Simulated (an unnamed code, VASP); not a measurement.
**One calculation of Mg, two programs**

```
Mg
1.0
    12.00000    0.00000    0.00000
     0.00000   12.30000    0.00000
     0.00000    0.00000   12.60000
Mg
1
Cartesian
  6.0000 6.0000 6.0000
```

Alike in both runs: task single point; functional r2SCAN; k mesh 1 × 1 × 1; occupations gaussian, width 0.01 eV; no spin polarisation.

|  | VASP | unnamed code |
| --- | --- | --- |
| version | VASP 6.6.1 | unnamed code |
| potentials or method | VASP PAW PBE potentials, release 64 (Mg) | scalar-relativistic, plane waves, PAW |
| plane-wave cutoff (eV) | 580 | 500 |
| valence electrons in the cell | 2 | 10 |

|  | VASP | unnamed code | unnamed code less VASP |
| --- | --- | --- | --- |
| gap on the k mesh at the Fermi level (eV) | 3.66 | 3.65 | -0.006 |

VASP's potentials were made for PBE, not for r2SCAN. The functional is the same, so the differences come from potentials, cutoffs and numerics. VASP's potentials hold 2 valence electrons a cell and the unnamed code's 10, so a difference there can come from the potentials and not from the codes. The unnamed code's warnings: xc potential rough in thin density.

How long it took:

- unnamed code: 20 s of wall time on 2 threads of an AMD EPYC 9R14 (Zen 4), started by `dft run input.yaml --threads 2 --pin off --max-ram 8192MiB --backend cpu --events-out ev --progress --plain --runs-dir out`.

Each time is that of a single run on a host shared with other jobs, which can slow it. A time includes anything else that the run computed. The unnamed code was a development build.
